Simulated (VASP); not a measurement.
# TiC (Fm-3m) in VASP: single point with PBE

Aim: the single point of TiC with PBE.

Everything below comes from runs of VASP 6.6.1. Logs are shortened: lines on timing, memory, paths and dates and some standing lists are left out, and cuts for length are marked.

## 1. The cell of the first run

Symmetry: Fm-3m, No. 225, cubic system. Conventional cell: a = 4.333 Å, b = 4.333 Å, c = 4.333 Å, α = 90.00°, β = 90.00°, γ = 90.00°. Within 2.9 Å of Ti (site symmetry m-3m) lie 6 C at 2.17 Å. C (site symmetry m-3m) has 6 Ti at 2.17 Å within 2.9 Å.

## 2. Single point, PBE

POSCAR

```
TiC
1.0
    0.0000000000      2.1663295397      2.1663295397
    2.1663295397      0.0000000000      2.1663295397
    2.1663295397      2.1663295397      0.0000000000
Ti C
1 1
Direct
    0.0000000000      0.0000000000      0.0000000000
    0.5000000000      0.5000000000      0.5000000000
```

INCAR.step1

```
SYSTEM = TiC
PREC = Accurate
ENCUT = 520
EDIFF = 1E-6
ISMEAR = 0
SIGMA = 0.1
LREAL = .False.
LASPH = .True.
NELM = 120
ALGO = Normal
ISIF = 2
LWAVE = .False.
LCHARG = .True.
LMAXMIX = 4
GGA = PE
NBANDS = 15
GGA_COMPAT = .False.
NEDOS = 2001
LORBIT = 11
```

KPOINTS.step1

```
Automatic mesh
0
Gamma
  16 16 16
  0 0 0
```

INCAR.step2

```
SYSTEM = TiC
PREC = Accurate
ENCUT = 520
EDIFF = 1E-6
ISMEAR = -5
SIGMA = 0.1
LREAL = .False.
LASPH = .True.
NELM = 120
ALGO = Normal
ISIF = 2
LWAVE = .False.
LCHARG = .False.
LMAXMIX = 4
GGA = PE
LORBIT = 11
NBANDS = 15
NEDOS = 1001
ICHARG = 11
GGA_COMPAT = .False.
```

KPOINTS.step2

```
Automatic mesh
0
Gamma
  24 24 24
  0 0 0
```

Potentials or basis: VASP PAW PBE potentials, release 64 (Ti_sv, C).

Command:

```console
$ cat potpaw_PBE.64/Ti_sv/POTCAR potpaw_PBE.64/C/POTCAR > POTCAR
$ cp INCAR.step1 INCAR
$ cp KPOINTS.step1 KPOINTS
$ mpirun -np 1 vasp_std > vasp.out
$ cp INCAR.step2 INCAR
$ cp KPOINTS.step2 KPOINTS
$ mpirun -np 1 vasp_std > vasp.out
```

OUTCAR:

```text
SYSTEM = TiC
   PREC = Accurate
   ENCUT = 520
   EDIFF = 1E-6
   ISMEAR = -5
   LREAL = .False.
   LASPH = .True.
   NELM = 120
   ISIF = 2
   GGA = PE
   LORBIT = 11
   ICHARG = 11

 ion  position               nearest neighbor table
   1  0.000  0.000  0.000-   2 2.17   2 2.17   2 2.17   2 2.17   2 2.17   2 2.17
   2  0.500  0.500  0.500-   1 2.17   1 2.17   1 2.17   1 2.17   1 2.17   1 2.17

  LATTYP: Found a face centered cubic cell.
 ALAT       =     4.3326590794

  Lattice vectors:

 A1 = (   0.0000000000,   2.1663295397,   2.1663295397)
 A2 = (   2.1663295397,   0.0000000000,   2.1663295397)
 A3 = (   2.1663295397,   2.1663295397,   0.0000000000)

Analysis of symmetry for initial positions (statically):
=====================================================================
 Subroutine PRICEL returns:
 Original cell was already a primitive cell.

 Routine SETGRP: Setting up the symmetry group for a
 face centered cubic supercell.

 Subroutine GETGRP returns: Found 48 space group operations
 (whereof 48 operations were pure point group operations)
 out of a pool of 48 trial point group operations.

The static configuration has the point symmetry O_h .

Analysis of symmetry for dynamics (positions and initial velocities):
=====================================================================
 Subroutine PRICEL returns:
 Original cell was already a primitive cell.

 Routine SETGRP: Setting up the symmetry group for a
 face centered cubic supercell.

 Subroutine GETGRP returns: Found 48 space group operations
 (whereof 48 operations were pure point group operations)
 out of a pool of 48 trial point group operations.

The dynamic configuration has the point symmetry O_h .

 Subroutine INISYM returns: Found 48 space group operations
 (whereof 48 operations are pure point group operations),
 and found     1 'primitive' translations

----------------------------------------------------------------------------------------

                                     Primitive cell

  volume of cell :      20.3331

  direct lattice vectors                    reciprocal lattice vectors
     0.000000000  2.166329540  2.166329540    -0.230805143  0.230805143  0.230805143
     2.166329540  0.000000000  2.166329540     0.230805143 -0.230805143  0.230805143
     2.166329540  2.166329540  0.000000000     0.230805143  0.230805143 -0.230805143

  length of vectors
     3.063652616  3.063652616  3.063652616     0.399766235  0.399766235  0.399766235

  position of ions in fractional coordinates (direct lattice)
     0.000000000  0.000000000  0.000000000
     0.500000000  0.500000000  0.500000000

  ion indices of the primitive-cell ions
   primitive index   ion index
                 1           1
                 2           2

----------------------------------------------------------------------------------------

 KPOINTS: Automatic mesh

Automatic generation of k-mesh.
 Grid dimensions read from file:
 generate k-points for:   24   24   24

 Generating k-lattice:

  Cartesian coordinates                     Fractional coordinates (reciprocal lattice)
    -0.009616881  0.009616881  0.009616881     0.041666667  0.000000000  0.000000000
     0.009616881 -0.009616881  0.009616881     0.000000000  0.041666667  0.000000000
     0.009616881  0.009616881 -0.009616881     0.000000000  0.000000000  0.041666667

  Length of vectors
     0.016656926  0.016656926  0.016656926

  Shift w.r.t. Gamma in fractional coordinates (k-lattice)
     0.000000000  0.000000000  0.000000000

 TETIRR: Found   1864 inequivalent tetrahedra from    82944

 Subroutine IBZKPT returns following result:
 ===========================================

 Found    413 irreducible k-points:

 Following reciprocal coordinates:
            Coordinates               Weight
  0.000000  0.000000  0.000000      1.000000
  0.041667  0.000000  0.000000      8.000000
  0.083333  0.000000  0.000000      8.000000
  0.125000  0.000000  0.000000      8.000000
  0.166667  0.000000  0.000000      8.000000
  0.208333  0.000000  0.000000      8.000000
[... 16 lines left out ...]
  0.416667  0.041667  0.000000     24.000000
  0.458333  0.041667  0.000000     24.000000
 [... further k-points ...]
   k-points           NKPTS =    413   k-points in BZ     NKDIM =    413   number of bands    NBANDS=     15
   number of dos      NEDOS =   1001   number of ions     NIONS =      2
   total plane-waves  NPLWV =  13824
   dimension x,y,z NGX =    24 NGY =   24 NGZ =   24
   dimension x,y,z NGXF=    48 NGYF=   48 NGZF=   48
   ions per type =               1   1
   NGX,Y,Z   is equivalent  to a cutoff of  13.02, 13.02, 13.02 a.u.
   NGXF,Y,Z  is equivalent  to a cutoff of  26.05, 26.05, 26.05 a.u.
 SYSTEM =  TiC
   PREC   = accura    normal or accurate (medium, high low for compatibility)
   ISTART =      0    job   : 0-new  1-cont  2-samecut
   ICHARG =     11    charge: 1-file 2-atom 10-const
   ISPIN  =      1    spin polarized calculation?
   LNONCOLLINEAR =      F non collinear calculations
   LSORBIT =      F    spin-orbit coupling
   LASPH  =      T    aspherical Exc in radial PAW
   ENCUT  =  520.0 eV  38.22 Ry    6.18 a.u.   5.70  5.70  5.70*2*pi/ulx,y,z
   NELM   =    120;   NELMIN=  2; NELMDL=  0     # of ELM steps
   EDIFF  = 0.1E-05   stopping-criterion for ELM
   LREAL  =      F    real-space projection
   EDIFFG = 0.1E-04   stopping-criterion for IOM
   NSW    =      0    number of steps for IOM
   IBRION =     -1    ionic relax: 0-MD 1-quasi-New 2-CG
   NFREE  =      0    steps in history (QN), initial steepest desc. (CG)
   ISIF   =      2    stress and relaxation
   ISYM   =      2    0-nonsym 1-usesym 2-fastsym
   POTIM  = 0.5000    time-step for ionic-motion
   TEBEG  =    0.0;   TEEND  =   0.0 temperature during run
   PSTRESS=    0.0 pullay stress
   NELECT =      16.0000    total number of electrons
   NUPDOWN=      -1.0000    fix difference up-down
   EMIN   =  10.00;   EMAX   =-10.00  energy-range for DOS
   EFERMI =   0.00;   METHOD = LEGACY
   ISMEAR =    -5;   SIGMA  =   0.10  broadening in eV -4-tet -1-fermi 0-gaus
   EFERMI_NEDOS =   21; number of points for ismear=-14 and -15
   IALGO  =     38    algorithm
   IMIX   =      4    mixing-type and parameters
     AMIX     =   0.40;   BMIX     =  1.00
     AMIX_MAG =   1.60;   BMIX_MAG =  1.00
  volume/ion in A,a.u.               =      10.17        68.61
  Fermi-wavevector in a.u.,A,eV,Ry     =   1.511403  2.856138 31.080323  2.284339
  Thomas-Fermi vector in A             =   2.621465
   LORBIT       =     11    0 simple, 1 ext, 2 COOP (PROOUT), +10 PAW based schemes
   GGA     = PE    functional components
   LHFCALC =     F    Hartree Fock is set to
   AEXX    =    0.0000 exact exchange contribution
   IVDW    =     0    specifies the selected vdW correction
   LEPSILON=     F    determine dielectric tensor
   LRPA    =     F    only Hartree local field effects (RPA)
 non-spin polarized calculation
 Fermi weights with tetrahedron method with Bloechl corrections
  energy-cutoff  :      520.00
  volume of cell :       20.33
 maximum number of plane-waves:       568

 number of electron      16.0000000 magnetization

 Free energy of the ion-electron system (eV)
  ---------------------------------------------------
  ext. energy  EPLUGINS =         0.00000000
  ---------------------------------------------------
  free energy    TOTEN  =       -18.70940919 eV

  energy without entropy =      -18.70940919  energy(sigma->0) =      -18.70940919

 E-fermi :   9.4189     XC(G=0): -12.6935

 val. band max:        9.4412201792   @ k =   0.0833   0.0417   0.0000
 cond. band min:       9.4082642923   @ k =   0.1667   0.1667   0.0000
 fundamental gap:     -0.0329558869
 Fermi energy:         9.4189102151

 k-point     1 :       0.0000    0.0000    0.0000
  band No.  band energies     occupation
      1     -47.1895      2.00000
      2     -23.2140      2.00000
      3     -23.2140      2.00000
      4     -23.2140      2.00000
      5      -2.9906      2.00000
      6      10.0954      0.00000
      7      10.0954      0.00000
      8      10.0954      0.00000
      9      11.0785      0.00000
     10      11.0785      0.00000
     11      11.0785      0.00000
     12      11.1131      0.00000
     13      11.1131      0.00000
     14      19.8722      0.00000
     15      23.4313      0.00000

 k-point     2 :       0.0417    0.0000    0.0000
  band No.  band energies     occupation
      1     -47.1882      2.00000
      2     -23.2227      2.00000
      3     -23.2148      2.00000
      4     -23.2148      2.00000
      5      -2.9512      2.00000
      6       9.8755     -0.02477
      7      10.0340      0.00000
      8      10.0340      0.00000
      9      10.5548      0.00000
     10      10.5548      0.00000
     11      11.2057      0.00000
     12      11.7556      0.00000
     13      11.7556      0.00000
     14      19.9455      0.00000
     15      23.4494      0.00000
[... 365 lines left out ...]
      3     -23.2629      2.00000
      4     -23.2594      2.00000
      5      -0.0922      2.00000
      6       4.3017      2.00000
      7       6.6463      2.00000
      8       6.7625      2.00000
      9      11.9505      0.00000
     10      12.1776      0.00000
     11      13.1567      0.00000
     12      16.8581      0.00000
     13      17.2165      0.00000
     14      18.4861      0.00000
     15      24.7626      0.00000

 k-point    24 :       0.4583    0.0417    0.0000
  band No.  band energies     occupation
      1     -47.1186      2.00000
      2     -23.6909      2.00000
      3     -23.2642      2.00000
      4     -23.2639      2.00000
      5       0.2597      2.00000
      6       3.8613      2.00000
      7       6.5420      2.00000
      8       6.6188      2.00000
      9      12.1453      0.00000
     10      12.2917      0.00000
     11      13.3584      0.00000
     12      17.2117      0.00000
     13      17.3296      0.00000
     14      18.1143      0.00000
     15      24.4115      0.00000

 [... further k-points ...]

------------------------ aborting loop because EDIFF is reached ----------------------------------------

  FORCE on cell =-STRESS in cart. coord.  units (eV):
  Direction    XX          YY          ZZ          XY          YZ          ZX
  --------------------------------------------------------------------------------------
  -------------------------------------------------------------------------------------
  Total        0.0314738      0.0314738      0.0314738     -0.0000000      0.0000000      0.0000000
  in kB        2.4800274      2.4800274      2.4800274     -0.0000000      0.0000000      0.0000000
  external PRESSURE =       2.4800274 kB  Pullay stress =       0.0000000 kB

 VOLUME and BASIS-vectors are now :
 -----------------------------------------------------------------------------
  energy-cutoff  :      520.00
  volume of cell :       20.33
      direct lattice vectors                 reciprocal lattice vectors
     0.000000000  2.166329540  2.166329540    -0.230805143  0.230805143  0.230805143
     2.166329540  0.000000000  2.166329540     0.230805143 -0.230805143  0.230805143
     2.166329540  2.166329540  0.000000000     0.230805143  0.230805143 -0.230805143

 POSITION                                       TOTAL-FORCE (eV/Angst)
 -----------------------------------------------------------------------------------
      0.00000      0.00000      0.00000         0.000000      0.000000     -0.000000
      2.16633      2.16633      2.16633        -0.000000     -0.000000      0.000000
 -----------------------------------------------------------------------------------
    total drift:                                0.000000     -0.000000     -0.000000

  FREE ENERGIE OF THE ION-ELECTRON SYSTEM (eV)
  ---------------------------------------------------
  free  energy   TOTEN  =       -18.7094091924 eV

  energy  without entropy=      -18.7094091924  energy(sigma->0) =      -18.70940919

 total charge

# of ion       s       p       d       tot
------------------------------------------
    1        2.198   6.246   1.950  10.395
    2        0.896   1.504   0.000   2.400
--------------------------------------------------
tot          3.095   7.750   1.950  12.795
```

It took 69 s on 1 thread of Intel Xeon (Emerald Rapids), shared host; peak memory 0.24 GiB.

What came out:

| Property | Result |
| --- | --- |
| Valence electrons inside the program's atomic spheres | Ti 10.39; C 2.40 |
